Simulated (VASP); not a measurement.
# Li8Nb8CuO24 (a cell with a defect) (Cu interstitial hop between voids) in VASP: further runs

Li8Nb8CuO24 (a cell with a defect) (Cu interstitial hop between voids) is run at these levels: PBE; tasks: single point.

Program: VASP 6.6.1. These are calculated values, not measurements. Logs are shortened: lines on timing, memory, paths and dates and some standing lists are left out, and cuts for length are marked.

## Step 1: The cell of the first run

The cell holds a defect, 41 atoms: a = 5.550 Å, b = 11.101 Å, c = 11.101 Å, α = 55.75°, β = 55.75°, γ = 55.75°.

## Step 2: Single point, PBE, collinear spin

Contents of INCAR:

```
ALGO = Normal
EDIFF = 1E-6
ENCUT = 520
GGA = PE
ISIF = 2
ISMEAR = -1
ISPIN = 2
LASPH = True
LCHARG = False
LMAXMIX = 4
LORBIT = 11
LREAL = Auto
LWAVE = False
MAGMOM = 0 0 0 0 0 0 0 0 0.05 0.04 0.08 0.04 0.07 0.05 0.04 0.13 0 0 0 0 0 0 0 0 0 0 -0.01 0 0 0 0.01 0 0 0 -0.01 0 -0.01 0 0 -0.01 0
NBANDS = 172
NELM = 150
NUPDOWN = 1.0
PREC = Accurate
SIGMA = 0.01
```

Contents of KPOINTS:

```
Automatic mesh
0
Gamma
  1 1 1
  0.25 0.25 0.25
```

Contents of POSCAR:

```
Li8Nb8CuO24
1.0
    2.5949501400      1.4981951600      4.6722232500
   -5.1899002700      2.9963903200      9.3444465000
    0.0000000000     -5.9927806400      9.3444465000
Li Nb O Cu
8 8 24 1
Direct
    0.6814646254      0.3595241966      0.3204196752
    0.2189495394      0.1141713919      0.1108509111
    0.7206916155      0.3681382511      0.8564544392
    0.2304677002      0.1134135841      0.6082570309
    0.7168818991      0.8622126730      0.3624453871
    0.2240420058      0.6133957627      0.1086021354
    0.7177864462      0.8625366204      0.8610678197
    0.2357554348      0.6201442091      0.6142822469
    1.0225411035      0.5154147557      0.4972849994
    0.4952061583      0.2490703525      0.2465156914
    0.9946612454      0.5119652016      0.9976012134
    0.4918979978      0.2556214396      0.7641200441
    0.9908814952      1.0065299530      0.5008800836
    0.5005828317      0.7643943588      0.2487832815
    1.0140600701      1.0040956569      0.9948692859
    0.4920911823      0.7549122100      0.7538317415
    0.2819219125      0.3243533052      0.4399727451
    0.6422621410      0.4426919812      0.1283619482
    0.8802568666      0.1403145805      0.3186402010
    0.3881765032      0.0686139719      0.3875415336
    0.7708886251      0.1926014940      0.0687750619
    0.1195544494      0.3862490088      0.2034609244
    0.2846153325      0.3187628877      0.9465437975
    0.6544109918      0.4478964477      0.6411260801
    0.9044930160      0.1382641749      0.8161574381
    0.3900680411      0.0696618623      0.8932678339
    0.7794840216      0.1815825203      0.5807972131
    0.1522036546      0.3895448447      0.6960915861
    0.2820845061      0.8233278110      0.4411121120
    0.6510613153      0.9429479174      0.1319185485
    0.9041894028      0.6465520035      0.3177185127
    0.4190346836      0.5621216130      0.3908890773
    0.7765892333      0.6884815033      0.0748611654
    0.1439568442      0.8886328432      0.1949711439
    0.2873088450      0.8186928277      0.9430458621
    0.6383584860      0.9442600412      0.6363605595
    0.8944028157      0.6405534864      0.8169792171
    0.3879779277      0.5693884707      0.8909317854
    0.7842083518      0.6944795439      0.5720282697
    0.1415830068      0.8827801316      0.6948667182
    0.8200961352      0.3897482564      0.4486900363
```

Potentials or basis: VASP PAW PBE potentials, release 64 (Li_sv, Nb_sv, O, Cu).

Launch:

```
cat potpaw_PBE.64/Li_sv/POTCAR potpaw_PBE.64/Nb_sv/POTCAR potpaw_PBE.64/O/POTCAR potpaw_PBE.64/Cu/POTCAR > POTCAR
mpirun -np 1 vasp_std > vasp.out
```

OUTCAR:

```text
EDIFF = 1E-6
   ENCUT = 520
   GGA = PE
   ISIF = 2
   ISMEAR = -1
   ISPIN = 2
   LASPH = True
   LORBIT = 11
   LREAL = Auto
   NELM = 150
   NUPDOWN = 1.0
   PREC = Accurate

 ion  position               nearest neighbor table
   1  0.681  0.360  0.320-  18 1.88  17 1.98  19 2.04  22 2.12  41 2.19  32 2.19  10 2.60
   2  0.219  0.114  0.111-  23 2.03  19 2.05  30 2.10  26 2.28
   3  0.721  0.368  0.856-  38 2.02  28 2.08  21 2.09  24 2.21
   4  0.230  0.113  0.608-  36 2.02  25 2.03  17 2.07
   5  0.717  0.862  0.362-  20 2.02  39 2.08  34 2.09  31 2.24  29 2.27
   6  0.224  0.613  0.109-  35 2.04  18 2.04  31 2.06
   7  0.718  0.863  0.861-  26 2.05  40 2.06  33 2.11  35 2.27
   8  0.236  0.620  0.614-  37 2.00  29 2.02  24 2.07
   9  0.023  0.515  0.497-  31 1.91  24 2.00  17 2.01  39 2.01  32 2.04  28 2.13  41 2.61
  10  0.495  0.249  0.247-  21 1.88  20 1.89  22 1.90  19 2.14  18 2.15  17 2.18   1 2.60
  11  0.995  0.512  0.998-  37 1.87  18 1.94  23 1.99  33 2.02  38 2.09  22 2.18
  12  0.492  0.256  0.764-  28 1.88  26 1.93  23 2.00  27 2.03  25 2.14  24 2.18  41 2.79
  13  0.991  0.007  0.501-  36 1.90  19 1.91  29 1.95  27 2.04  20 2.13  40 2.15
  14  0.501  0.764  0.249-  34 1.87  33 1.96  30 2.01  32 2.02  29 2.05  31 2.20
  15  0.014  0.004  0.995-  25 1.88  35 1.92  30 1.94  26 2.07  21 2.09  34 2.16
  16  0.492  0.755  0.754-  40 1.87  38 1.93  39 1.94  35 2.07  36 2.10  37 2.16
  17  0.282  0.324  0.440-   1 1.98   9 2.01   4 2.07  10 2.18  41 2.19
[... 8 lines left out ...]
  26  0.390  0.070  0.893-  12 1.93   7 2.05  15 2.07   2 2.28
  27  0.779  0.182  0.581-  41 1.99  12 2.03  13 2.04
  28  0.152  0.390  0.696-  12 1.88   3 2.08   9 2.13
  29  0.282  0.823  0.441-  13 1.95   8 2.02  14 2.05   5 2.27
  30  0.651  0.943  0.132-  15 1.94  14 2.01   2 2.10
  31  0.904  0.647  0.318-   9 1.91   6 2.06  14 2.20   5 2.24
  32  0.419  0.562  0.391-  14 2.02   9 2.04  41 2.11   1 2.19
  33  0.777  0.688  0.075-  14 1.96  11 2.02   7 2.11
  34  0.144  0.889  0.195-  14 1.87   5 2.09  15 2.16
  35  0.287  0.819  0.943-  15 1.92   6 2.04  16 2.07   7 2.27
  36  0.638  0.944  0.636-  13 1.90   4 2.02  16 2.10
  37  0.894  0.641  0.817-  11 1.87   8 2.00  16 2.16
  38  0.388  0.569  0.891-  16 1.93   3 2.02  11 2.09
  39  0.784  0.694  0.572-  16 1.94   9 2.01   5 2.08
  40  0.142  0.883  0.695-  16 1.87   7 2.06  13 2.15
  41  0.820  0.390  0.449-  27 1.99  32 2.11  24 2.12   1 2.19  17 2.19  22 2.26   9 2.61  12 2.79

  LATTYP: Found a base centered monoclinic cell.
 ALAT       =    15.1977748256
 B/A-ratio  =     0.6829815986
 C/A-ratio  =     0.3652177898
 COS(beta)  =    -0.0918250328

  Lattice vectors:

 A1 = (   7.7848504100,  -1.4981951600,  -4.6722232500)
 A2 = (   2.5949501400,   7.4909758000,  -4.6722232500)
 A3 = (   2.5949501400,   1.4981951600,   4.6722232500)

Analysis of symmetry for initial positions (statically):
[... 239 lines left out ...]
  energy without entropy =     -320.56097741  energy(sigma->0) =     -320.56097741

 E-fermi :   5.9579     XC(G=0): -10.8686

 val. band max:        6.8819542367   @ k =   0.2500   0.2500   0.2500
 cond. band min:       7.1163216448   @ k =   0.2500   0.2500   0.2500
 fundamental gap:      0.2343674081
 Fermi energy:         7.0663557412

 spin component 1

 k-point     1 :       0.2500    0.2500    0.2500
  band No.  band energies     occupation
      1     -50.5414      1.00000
      2     -50.5375      1.00000
      3     -50.5194      1.00000
      4     -50.5137      1.00000
      5     -50.4913      1.00000
      6     -50.4804      1.00000
[... 145 lines left out ...]
    152       7.9758      0.00000
    153       8.0412      0.00000
 Fermi energy:         5.9578571800

 spin component 2

 k-point     1 :       0.2500    0.2500    0.2500
  band No.  band energies     occupation
      1     -50.4931      1.00000
      2     -50.4503      1.00000
      3     -50.4443      1.00000
      4     -50.4427      1.00000
      5     -50.4129      1.00000
      6     -50.3888      1.00000
[... 145 lines left out ...]
    152       8.0875      0.00000
    153       8.1685      0.00000
 [bands above 153 left out]

------------------------ aborting loop because EDIFF is reached ----------------------------------------

  FORCE on cell =-STRESS in cart. coord.  units (eV):
  Direction    XX          YY          ZZ          XY          YZ          ZX
  --------------------------------------------------------------------------------------
  -------------------------------------------------------------------------------------
  Total        2.6942952      3.5999034      8.3193947     -2.0503737     -0.9319452      0.2981485
  in kB        9.9020138     13.2302850     30.5752542     -7.5354879     -3.4250644      1.0957486
  external PRESSURE =      17.9025177 kB  Pullay stress =       0.0000000 kB

 VOLUME and BASIS-vectors are now :
 -----------------------------------------------------------------------------
  energy-cutoff  :      520.00
  volume of cell :      435.95
      direct lattice vectors                 reciprocal lattice vectors
     2.594950140  1.498195160  4.672223250     0.192681930  0.111244964  0.071343623
    -5.189900270  2.996390320  9.344446500    -0.096340965  0.055622482  0.035671811
     0.000000000 -5.992780640  9.344446500     0.000000000 -0.111244964  0.035671811

 POSITION                                       TOTAL-FORCE (eV/Angst)
 -----------------------------------------------------------------------------------
     -0.09753      0.17804      9.53765         0.008680     -0.015723      0.028797
     -0.02437      0.00583      3.12569        -0.001380     -0.004810     -0.001266
     -0.04044     -2.94972     14.81037         0.002683      0.007157     -0.003831
      0.00945     -2.96003      7.82041        -0.005386      0.005605     -0.002844
     -2.61452      1.48550     14.79318         0.005169      0.001631     -0.001991
     -2.60209      1.52280      7.79345         0.002737      0.004159     -0.004630
[... 33 lines left out ...]
     -4.21414     -1.30691     15.40374        -0.004067      0.008149     -0.003480
      0.10535     -0.29240     11.66641        -0.007573      0.028847     -0.002728
 -----------------------------------------------------------------------------------
    total drift:                                0.000753      0.003349     -0.006460

  FREE ENERGIE OF THE ION-ELECTRON SYSTEM (eV)
  ---------------------------------------------------
  free  energy   TOTEN  =      -320.5609774155 eV

  energy  without entropy=     -320.5609774117  energy(sigma->0) =     -320.56097741

 total charge

# of ion       s       p       d       tot
------------------------------------------
    1        2.030   0.079   0.000   2.109
    2        2.013   0.046   0.000   2.059
    3        2.013   0.045   0.000   2.058
    4        2.014   0.046   0.000   2.059
    5        2.013   0.046   0.000   2.059
    6        2.013   0.046   0.000   2.059
[... 33 lines left out ...]
   40        1.572   3.495   0.000   5.066
   41        0.305   0.332   9.353   9.991
--------------------------------------------------
tot         71.710 133.689  26.004 231.403

 magnetization (x)

# of ion       s       p       d       tot
------------------------------------------
    1        0.000   0.000   0.000   0.000
    2       -0.000   0.000   0.000   0.000
    3       -0.000   0.000   0.000   0.000
    4       -0.000   0.000   0.000   0.000
    5       -0.000   0.000   0.000   0.000
    6        0.000   0.000   0.000   0.000
[... 33 lines left out ...]
   40       -0.000  -0.004   0.000  -0.004
   41        0.001   0.001  -0.000   0.001
--------------------------------------------------
tot          0.005  -0.048   0.853   0.810
```

OSZICAR:

```text
N       E                     dE             d eps       ncg     rms          rms(c)
DAV:   1     0.411208586737E+04    0.41121E+04   -0.14123E+05   688   0.180E+03
DAV:   2     0.224382750553E+03   -0.38877E+04   -0.37249E+04   752   0.673E+02
DAV:   3    -0.341593642103E+03   -0.56598E+03   -0.54952E+03  1008   0.229E+02
DAV:   4    -0.385771393719E+03   -0.44178E+02   -0.43728E+02  1096   0.694E+01
DAV:   5    -0.391027205071E+03   -0.52558E+01   -0.52304E+01  1360   0.195E+01    0.541E+01
DAV:   6    -0.320702590715E+03    0.70325E+02   -0.37794E+02   976   0.637E+01    0.220E+01
DAV:   7    -0.320230387703E+03    0.47220E+00   -0.40440E+01  1104   0.564E+01    0.114E+01
DAV:   8    -0.321044809798E+03   -0.81442E+00   -0.15124E+01  1088   0.226E+01    0.812E+00
DAV:   9    -0.320434627077E+03    0.61018E+00   -0.37327E+00  1064   0.289E+01    0.309E+00
DAV:  10    -0.320559639425E+03   -0.12501E+00   -0.11384E+00  1128   0.567E+00    0.172E+00
DAV:  11    -0.320554137163E+03    0.55023E-02   -0.27064E-01  1176   0.282E+00    0.549E-01
DAV:  12    -0.320560496876E+03   -0.63597E-02   -0.42598E-02  1104   0.564E-01    0.170E-01
DAV:  13    -0.320560827424E+03   -0.33055E-03   -0.38002E-03  1184   0.206E-01    0.870E-02
DAV:  14    -0.320560930686E+03   -0.10326E-03   -0.53206E-04  1072   0.892E-02    0.507E-02
DAV:  15    -0.320560965285E+03   -0.34599E-04   -0.13102E-04  1080   0.421E-02    0.231E-02
DAV:  16    -0.320560974028E+03   -0.87423E-05   -0.38495E-05  1016   0.411E-02    0.946E-03
DAV:  17    -0.320560976491E+03   -0.24631E-05   -0.94415E-06   832   0.128E-02    0.495E-03
DAV:  18    -0.320560977416E+03   -0.92478E-06   -0.15578E-06   448   0.571E-03
   1 F= -.32056098E+03 E0= -.32056098E+03  d E =-.382529E-08  mag=     1.0000
```

stdout:

```text
POSCAR found type information on POSCAR LiNbO Cu
 POSCAR found :  4 types and      41 ions
 scaLAPACK will be used
 LDA part: xc-table for (Slater+PW92), standard interpolation
 POSCAR, INCAR and KPOINTS ok, starting setup
 FFT: planning ... GRIDC
 FFT: planning ... GRID_SOFT
 FFT: planning ... GRID
 WAVECAR not read
 entering main loop
```

Run time: 7.7 min. Hardware: 1 thread of Intel Xeon Platinum 8488C (Sapphire Rapids), shared host; peak memory 0.9 GiB.

What came out:

| Item | Value |
| --- | --- |
| Free energy | -320.5610 eV |
| Largest force | 0.054 eV/Å |
| Net moment | 1.00 μB per cell |
| Site moments | Li +0.00; Nb +0.09, +0.06, +0.13, +0.10, +0.17, +0.12, +0.11; O -0.00, +0.00, -0.01; Cu +0.00 μB |
| Valence electrons inside the program's atomic spheres | Li 2.11, 2.06; Nb 10.41, 10.46, 10.42, 10.40; O 5.05, 5.08, 5.07, 5.04, 5.06; Cu 9.99 |

Forces in eV/Å, atoms in the order of the input:
```
Li   0.009 -0.016  0.029
Li  -0.001 -0.005 -0.001
Li   0.003  0.007 -0.004
Li  -0.005  0.006 -0.003
Li   0.005  0.002 -0.002
Li   0.003  0.004 -0.005
Li   0.000  0.003 -0.006
Li   0.003 -0.003 -0.014
Nb   0.009 -0.020  0.040
Nb  -0.004  0.014  0.023
Nb   0.012 -0.007  0.023
Nb   0.002 -0.001  0.014
Nb  -0.010 -0.002  0.028
Nb   0.007  0.003  0.014
Nb  -0.001 -0.006  0.023
Nb   0.020  0.004  0.020
O   -0.005  0.002  0.001
O    0.006  0.023 -0.021
O    0.003 -0.013 -0.005
O   -0.014 -0.009 -0.013
O    0.011 -0.004 -0.010
O    0.002  0.017 -0.013
O   -0.008  0.013 -0.009
O    0.013 -0.013  0.018
O   -0.013 -0.004 -0.009
O   -0.013 -0.001 -0.003
O    0.020 -0.041 -0.029
O    0.010  0.012  0.002
O   -0.013  0.010  0.004
O    0.014  0.003 -0.008
O   -0.014  0.003 -0.005
O   -0.028  0.000 -0.017
O    0.013 -0.006 -0.013
O   -0.001  0.015 -0.012
O   -0.003  0.010 -0.009
O    0.013 -0.008 -0.006
O   -0.013 -0.014 -0.007
O   -0.020  0.007 -0.006
O   -0.001 -0.022 -0.001
O   -0.004  0.008 -0.003
Cu  -0.008  0.029 -0.003
```

Caveat: the k points lie up to 1.47 Å⁻¹ apart; the cutoff is under 1.25 times the usual one of these potentials, so pressure, stress and relaxed cells hold a basis-set (Pulay) error; the total moment is fixed, so each spin has its own Fermi level.

## Step 3: Single point, PBE, collinear spin

Contents of INCAR:

```
SYSTEM = Li8Nb8CuO24
  ALGO = Normal
  EDIFF = 1E-6
  ENCUT = 520
  GGA = PE
  ISIF = 2
  ISMEAR = -1
  ISPIN = 2
  LASPH = .TRUE.
  LCHARG = .FALSE.
  LMAXMIX = 4
  LORBIT = 11
  LREAL = Auto
  LWAVE = .FALSE.
  MAGMOM = 0 0 0 0 0 0 0 0 0.05 0.04 0.08 0.04 0.07 0.05 0.04 0.13 0 0 0 0 0 0 0 0 0 0 -0.01 0 0 0 0.01 0 0 0 -0.01 0 -0.01 0 0 -0.01 0
  NBANDS = 172
  NELM = 150
  NUPDOWN = 1.0
  PREC = Accurate
  SIGMA = 0.01
```

KPOINTS is that of step 2.

Contents of POSCAR:

```
Li8Nb8CuO24
1.0
    2.5949501400      1.4981951600      4.6722232500
   -5.1899002700      2.9963903200      9.3444465000
    0.0000000000     -5.9927806400      9.3444465000
Li Nb O Cu
8 8 24 1
Direct
    0.5750671364      0.4314047341      0.3117153592
    0.2370152109      0.1061433989      0.1098965796
    0.7232024140      0.3585473918      0.8617128843
    0.2354503505      0.1180086106      0.6166962644
    0.7282510852      0.8607707322      0.3597792862
    0.2216955005      0.6050032961      0.1105662272
    0.7249270556      0.8590605469      0.8653206624
    0.2214052736      0.6141202104      0.6061969195
    0.9815641851      0.5119125574      0.5076036861
    0.5505484203      0.2387426802      0.2457946191
    1.0154595603      0.5084190044      0.9951739835
    0.4829301147      0.2526889729      0.7651316856
    1.0090798485      0.9989230283      0.5076950117
    0.4991908925      0.7581628300      0.2523716843
    1.0094560962      1.0000554863      0.9988361289
    0.5057873179      0.7531350639      0.7544829351
    0.2836918825      0.3294649610      0.4397864003
    0.6587710677      0.4430108393      0.1254839883
    0.9008248521      0.1346163779      0.3159524366
    0.4061338998      0.0676728265      0.3851576061
    0.7937073691      0.1931983268      0.0627930769
    0.1653462310      0.3958105394      0.1832799927
    0.2912478887      0.3187351709      0.9437318830
    0.6372297561      0.4463911297      0.6397510316
    0.8984421246      0.1384769417      0.8201592725
    0.3978851071      0.0650738929      0.8914656894
    0.7820575337      0.1834164930      0.5866043540
    0.1402702340      0.3858359813      0.6983745337
    0.2850920451      0.8237477446      0.4416154118
    0.6482555615      0.9448751623      0.1360892687
    0.8922271789      0.6411718665      0.3197104533
    0.3765289479      0.5782026031      0.3950092073
    0.7767033250      0.6905014000      0.0748784079
    0.1441951107      0.8910339086      0.1933861533
    0.2858491598      0.8181980570      0.9438409155
    0.6448526838      0.9473310288      0.6347964197
    0.8989202813      0.6429692549      0.8154998756
    0.3996798236      0.5703898072      0.8854023187
    0.7816135164      0.6946305162      0.5713462494
    0.1476959079      0.8833690973      0.6941812418
    0.9436878251      0.3259534415      0.3995135835
```

Potentials or basis: VASP PAW PBE potentials, release 64 (Li_sv, Nb_sv, O, Cu).

Launch:

```
cat potpaw_PBE.64/Li_sv/POTCAR potpaw_PBE.64/Nb_sv/POTCAR potpaw_PBE.64/O/POTCAR potpaw_PBE.64/Cu/POTCAR > POTCAR
mpirun -np 1 vasp_std > vasp.out
```

It took 9.1 min on 1 thread of Intel Xeon Platinum 8488C (Sapphire Rapids), shared host; peak memory 0.9 GiB.

Results (log left out):

```
Free energy                                           : -320.2743 eV
Largest force                                         : 0.346 eV/Å
Net moment                                            : 1.00 μB per cell
Site moments                                          : Li +0.00; Nb +0.09, +0.07, +0.15, +0.08, +0.14, +0.11, +0.06; O -0.00, +0.00, -0.01, +0.01; Cu +0.00 μB
Valence electrons inside the program's atomic spheres : Li 2.15, 2.06; Nb 10.44, 10.45, 10.40, 10.39, 10.41; O 5.05, 5.09, 5.06, 5.08, 5.07; Cu 10.08
```

Forces in eV/Å, atoms in the order of the input:
```
Li   0.004 -0.012 -0.052
Li  -0.001 -0.001  0.024
Li  -0.018 -0.002 -0.008
Li   0.022 -0.012  0.010
Li   0.011  0.002 -0.017
Li   0.004  0.014 -0.020
Li   0.013  0.027 -0.015
Li  -0.006  0.009  0.008
Nb   0.008 -0.003  0.029
Nb  -0.004  0.044 -0.050
Nb  -0.029  0.014  0.022
Nb  -0.030 -0.011  0.022
Nb  -0.044  0.055 -0.001
Nb   0.015 -0.011  0.007
Nb   0.024  0.009  0.025
Nb  -0.028  0.003  0.002
O   -0.005 -0.040  0.004
O    0.024  0.028 -0.056
O   -0.018 -0.009  0.019
O   -0.009  0.016 -0.023
O    0.014 -0.005 -0.017
O    0.045  0.054 -0.047
O    0.006  0.011  0.005
O    0.023 -0.002 -0.006
O    0.004 -0.017 -0.004
O   -0.006 -0.015 -0.017
O   -0.003 -0.126 -0.027
O    0.010 -0.009 -0.010
O   -0.006  0.018 -0.012
O    0.028 -0.003 -0.020
O    0.008 -0.009 -0.010
O    0.000  0.003  0.005
O    0.027 -0.013 -0.025
O    0.014  0.002 -0.012
O    0.006  0.009 -0.010
O    0.039  0.014 -0.005
O    0.004 -0.016  0.001
O   -0.023  0.002 -0.020
O    0.025 -0.008 -0.003
O    0.015  0.043  0.005
Cu  -0.163 -0.053  0.300
```

Caveat: the k points lie up to 1.47 Å⁻¹ apart; the cutoff is under 1.25 times the usual one of these potentials, so pressure, stress and relaxed cells hold a basis-set (Pulay) error; the total moment is fixed, so each spin has its own Fermi level.
